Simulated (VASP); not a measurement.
A run of VASP 6.6.1 is set up as follows.

The input INCAR:

```
PREC = Accurate
ENCUT = 520
EDIFF = 1E-6
ISMEAR = 0
SIGMA = 0.15
LREAL = Auto
LASPH = T
NELM = 60
ALGO = Normal
ISIF = 2
LWAVE = F
LCHARG = F
GGA = PS
NBANDS = 90
```

Contents of KPOINTS:

```
regular mesh
0
Gamma
  4 4 1
```

Contents of POSCAR:

```
W8C8F
1.0
    5.7877000000      0.0000000000      0.0000000000
   -2.8938500000      5.0122950000      0.0000000000
    0.0000000000      0.0000000000     17.2448500000
W C F
8 8 1
Direct
    0.0000000000      0.0000000000      0.0579883269
   -0.0008954036     -0.0085589535      0.2235101494
   -0.0000000499      0.4999999002      0.0579883269
    0.0021290334      0.4906937840      0.2204072520
    0.5000000000      0.0000000000      0.0579883269
    0.4990644822     -0.0063747246      0.2224711146
    0.4999999501      0.4999999002      0.0579883269
    0.4972906321      0.4914373555      0.2220959301
    0.3313905182      0.1637980207      0.1343047345
    0.3312587198      0.1600791653      0.2875022398
    0.3346616434      0.6657571033      0.1330591452
    0.3303951712      0.6551134760      0.2860809459
    0.8329517845      0.1625706388      0.1336395504
    0.8352500942      0.1600221056      0.2863732651
    0.8331995033      0.6637789675      0.1355398858
    0.8294424460      0.6386018780      0.2950944195
   -0.1712002139      0.5834319409      0.3697892994
```

Potentials or basis: VASP PAW PBE potentials, release 64 (W_sv, C, F).

Command:

```console
$ cat potpaw_PBE.64/W_sv/POTCAR potpaw_PBE.64/C/POTCAR potpaw_PBE.64/F/POTCAR > POTCAR
$ mpirun -np 1 vasp_std > vasp.out
```

Task: What does it give for the band gap on the k mesh?

Result: Zero (an odd number of electrons rules out a gap without spin polarisation).

Task: Estimate the largest force.

Result: 0.977 eV/Å.

Forces in eV/Å, atoms in the order of the input:
```
W    0.092 -0.301  0.100
W    0.022 -0.053 -0.078
W   -0.023 -0.110 -0.283
W   -0.016 -0.031  0.015
W    0.022 -0.067 -0.111
W    0.028 -0.031 -0.029
W    0.192 -0.126 -0.058
W    0.037 -0.011 -0.040
C    0.024 -0.010 -0.020
C   -0.004 -0.038  0.072
C   -0.004 -0.013  0.023
C    0.026 -0.038  0.130
C    0.000 -0.010 -0.003
C    0.067 -0.039  0.104
C    0.010 -0.027  0.006
C   -0.086  0.226 -0.415
F   -0.386  0.680  0.587
```

Caveat: there is no dipole correction, which matters where the two faces differ; the PAW data sets were made with another functional, which shifts forces and pressure a little; spin-orbit coupling is left out, which moves the levels of the heavy elements; an odd number of electrons without spin polarisation forces a metal; a magnetic or distorted state may lie lower.

Timing: the PBEsol single point behind this (17 atoms in its input) needed 14 min on one MPI rank of AMD EPYC 9R45 (Zen 5). The host was shared with other jobs, which can slow a run.
